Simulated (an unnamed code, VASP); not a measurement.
**Two plane-wave programs on Ba2SiIr3**

```xyz
6
Lattice="5.4186 0.0000 0.0000 -2.7093 4.6926 0.0000 0.0000 0.0000 5.7841" Properties=species:S:1:pos:R:3 pbc="T T T"
Ba    0.0000    3.1284    0.0000
Ba    2.7093    1.5642    0.0000
Si    0.0000    0.0000    0.0000
Ir    2.7093    0.0000    2.8921
Ir    1.3546    2.3463    2.8921
Ir   -1.3546    2.3463    2.8921
```

Alike in both runs: functional PBE; k mesh 3 × 3 × 4; occupations gaussian, width 0.1 eV; no spin polarisation.

The unnamed code relaxed the structure, and its values are those at the end. VASP's run is a single point on that final structure, the one shown.

|  | VASP | unnamed code |
| --- | --- | --- |
| version | VASP 6.6.1 | unnamed code |
| potentials or method | VASP PAW PBE potentials, release 64 (Ba_sv, Si, Ir) | scalar-relativistic, plane waves, PAW |
| plane-wave cutoff (eV) | 520 | 420 |
| valence electrons in the cell | 51 | 75 |

|  | VASP | unnamed code | unnamed code less VASP |
| --- | --- | --- | --- |
| gap on the k mesh at the Fermi level (eV) | none | none | - |
| pressure (GPa) | 1.4 | -0.1 | -1.50 |

A gap of «none» marks a metal or a gap that the smearing closes. VASP's potentials hold 51 valence electrons a cell and the unnamed code's 75, so a difference there can come from the potentials and not from the codes.

The k mesh is coarse, so the values compare programs but aren't converged. Spin-orbit coupling is off throughout.

How long it took:

- unnamed code: 95 s of wall time on 1 thread of an Arm Neoverse V1, started by `dft run input.yaml --threads 1 --pin off --max-ram 2560MiB --backend cpu --events-out ev --progress --plain --runs-dir out`.

Each time is that of a single run on a host shared with other jobs, which can slow it. The unnamed code's time covers its whole relaxation, of 17 steps. The unnamed code was a development build. These times show the scale of the cost.
